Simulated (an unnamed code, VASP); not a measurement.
# YMnI5: VASP beside the unnamed code

```
Y Mn I
1.0
     5.17461    0.00000    0.00000
     0.00000    5.17461    0.00000
     0.00000    0.00000    8.82819
Y Mn I
1 1 5
Cartesian
  0.0000 0.0000 0.0000
  0.0000 0.0000 4.4141
  2.5873 2.5873 0.0000
  2.5873 0.0000 6.2387
  0.0000 2.5873 6.2387
  2.5873 0.0000 2.5895
  0.0000 2.5873 2.5895
```

Change from the starting cell: species swapped into the YIn5Co type (P4/mmm, No. 123).

Alike in both runs: functional PBE; k mesh 8 × 8 × 4; occupations gaussian, width 0.1 eV; collinear spin.

The unnamed code relaxed the structure, and its values are those at the end. VASP's run is a single point on that final structure, the one shown.

|  | VASP | unnamed code |
| --- | --- | --- |
| version | VASP 6.6.1 | unnamed code |
| potentials or method | VASP PAW PBE potentials, release 64 (Y_sv, Mn_pv, I) | scalar-relativistic, plane waves, PAW |
| plane-wave cutoff (eV) | 520 | 420 |
| valence electrons in the cell | 59 | 111 |

|  | VASP | unnamed code | unnamed code less VASP |
| --- | --- | --- | --- |
| gap on the k mesh at the Fermi level (eV) | none | none | - |
| pressure (GPa) | 0.0 | 0.0 | +0.01 |
| net moment per atom (μB) | 0.72 | 0.72 | 0.000 |
| size of the moment on the site where the two differ most (μB) | 4.36 | 4.52 | +0.167 |

Site moments also hang on the region over which each program counts them. A gap of «none» marks a metal or a gap that the smearing closes. The functional is the same, so the differences come from potentials, cutoffs and numerics. VASP's potentials hold 59 valence electrons a cell and the unnamed code's 111, so a difference there can come from the potentials and not from the codes.

Neither program's run includes spin-orbit coupling.

Cost of the runs:

- unnamed code: 8.8 min of wall time on 1 thread of an Arm Neoverse V1, started by `dft run input.yaml --threads 1 --pin off --max-ram 2560MiB --backend cpu --events-out ev --progress --plain --runs-dir out`.

Each time is that of a single run on a host shared with other jobs, which can slow it. The unnamed code's time covers its whole relaxation, of 4 steps. The unnamed code was a development build.
